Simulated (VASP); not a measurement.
Here is a VASP 6.6.1 calculation.

Contents of INCAR:

```
SYSTEM = TaAs
PREC = Accurate
ENCUT = 600
EDIFF = 1E-6
ISMEAR = 0
SIGMA = 0.05
LREAL = .FALSE.
LASPH = .TRUE.
NELM = 80
ALGO = Normal
ISIF = 3
LWAVE = .FALSE.
LCHARG = .FALSE.
IBRION = 2
NSW = 50
EDIFFG = -0.01
```

File KPOINTS:

```
regular mesh
0
G
  16 16 16
  0 0 0
```

File POSCAR:

```
TaAs
1.0
   -1.7024917476      1.7024917476      5.7554287865
    1.7024917476     -1.7024917476      5.7554287865
    1.7024917476      1.7024917476     -5.7554287865
Ta As
2 2
Direct
    0.5002991926      1.0002991926      0.5000000000
    0.7502991926      0.7502991926      0.0000000000
    0.0823002274      0.5823002274      0.5000000000
    0.3323002274      0.3323002274      0.0000000000
```

Potentials or basis: VASP PAW LDA potentials, release 64 (Ta_pv, As).

Launch:

```bash
$ cat potpaw_LDA.64/Ta_pv/POTCAR potpaw_LDA.64/As/POTCAR > POTCAR
$ mpirun -np 1 vasp_std > vasp.out
```

(1) Predict the band gap on the k mesh.

(2) What does it give for the space group after relaxing (to 0.1 Å)?

Results:

(1) zero (bands 16 and 17 overlap by 0.05 eV).

(2) I4_1md (No. 109).

Caveat: spin-orbit coupling is left out, which moves the levels of the heavy elements.

Run time: the LDA cell relaxation behind this (4 atoms in its input) needed 29 min of wall time on one MPI rank of AMD EPYC 9R45 (Zen 5). The host was shared with other jobs, which can slow a run.
